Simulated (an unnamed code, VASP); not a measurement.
**One calculation of BiTe, two programs**

```
CELL_PARAMETERS angstrom
0.00000 3.25119 3.25119
3.25119 0.00000 3.25119
3.25119 3.25119 0.00000
ATOMIC_POSITIONS crystal
Bi 0.02817 0.97183 0.02817
Te 0.45386 0.54614 0.45386
```

Change from the starting cell: mode 4 (89.8 1/cm) frozen in, largest displacement -0.300 Å.

Alike in both runs: task single point; functional PBE; k mesh 16 × 16 × 16; occupations gaussian, width 0.15 eV; no spin polarisation.

|  | VASP | unnamed code |
| --- | --- | --- |
| version | VASP 6.6.1 | unnamed code |
| potentials or method | VASP PAW PBE potentials, release 64 (Bi_d, Te) | scalar-relativistic, plane waves, PAW |
| plane-wave cutoff (eV) | 520 | 420 |
| valence electrons in the cell | 21 | 31 |

The unnamed code gave:

* gap on the k mesh at the Fermi level (eV): none
* pressure (GPa): 4.3
* traceless stress, the component that is largest in VASP (GPa): 3.88
* rms of the force components (eV/Å): 0.999

Problem. Estimate VASP's values.

Solution. gap on the k mesh at the Fermi level (eV): none; pressure (GPa): 4.2; traceless stress, the component that is largest in VASP (GPa): 3.95; rms of the force components (eV/Å): 1.009.

Atom by atom the forces differ by 0.010 eV/Å (rms over components). A gap of «none» marks a metal or a gap that the smearing closes. The functional is the same, so the differences come from potentials, cutoffs and numerics. VASP's potentials hold 21 valence electrons a cell and the unnamed code's 31, so a difference there can come from the potentials and not from the codes.

Spin-orbit coupling is off throughout.

Time and hardware:

- unnamed code: 39 s of wall time on 2 threads of an Intel Xeon at 2.5 GHz (Skylake/Cascade Lake), started by `dft run input.yaml --threads 2 --pin off --max-ram 5120MiB --backend cpu --events-out ev --progress --plain --runs-dir out`.

Each run was timed once on a shared host, so it is rough. A run may also have computed things that aren't shown. The unnamed code was a development build.
